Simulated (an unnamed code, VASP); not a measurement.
**One calculation of Al3Cu, two programs**

```
CELL_PARAMETERS angstrom
2.76264 -3.90696 0.00000
2.76264 3.90696 0.00000
0.00000 0.00000 2.76264
ATOMIC_POSITIONS crystal
Al 0.00000 0.50000 0.00000
Al 0.50000 0.00000 0.00000
Al 0.50000 0.50000 0.50000
Cu 0.00000 0.00000 0.50000
```

Alike in both runs: task single point; functional PBE; k mesh 4 × 4 × 6; occupations gaussian, width 0.1 eV; no spin polarisation.

|  | VASP | unnamed code |
| --- | --- | --- |
| version | VASP 6.6.1 | unnamed code |
| potentials or method | VASP PAW PBE potentials, release 64 (Al, Cu), cutoff 520 eV | scalar-relativistic, plane waves, PAW |
| valence electrons in the cell | 20 | 28 |

```csv
,VASP,unnamed code,unnamed code less VASP
gap on the k mesh at the Fermi level (eV),none,none,-
pressure (GPa),2.0,1.7,-0.39
"traceless stress, the component that is largest in VASP (GPa)",-3.25,-3.22,+0.025
```

A gap of «none» marks a metal or a gap that the smearing closes. VASP's potentials hold 20 valence electrons a cell and the unnamed code's 28, so a difference there can come from the potentials and not from the codes.

The k mesh is coarse, so the values compare programs but aren't converged.

Cost of the runs:

|  | VASP | unnamed code |
| --- | --- | --- |
| wall time | not given | 1.2 s |
| run on | 1 core | 1 thread |
| processor | Intel Xeon 8259CL | Intel Xeon Platinum 8488C (Sapphire Rapids) |
| launch command | `mpirun -np 1 vasp_std > vasp.out` | `dft run input.yaml --threads 1 --pin off --max-ram 2560MiB --backend cpu --events-out ev --progress --plain --runs-dir out` |

Each time is that of a single run on a host shared with other jobs, which can slow it. A time includes anything else that the run computed. The unnamed code was a development build. These times show the scale of the cost.
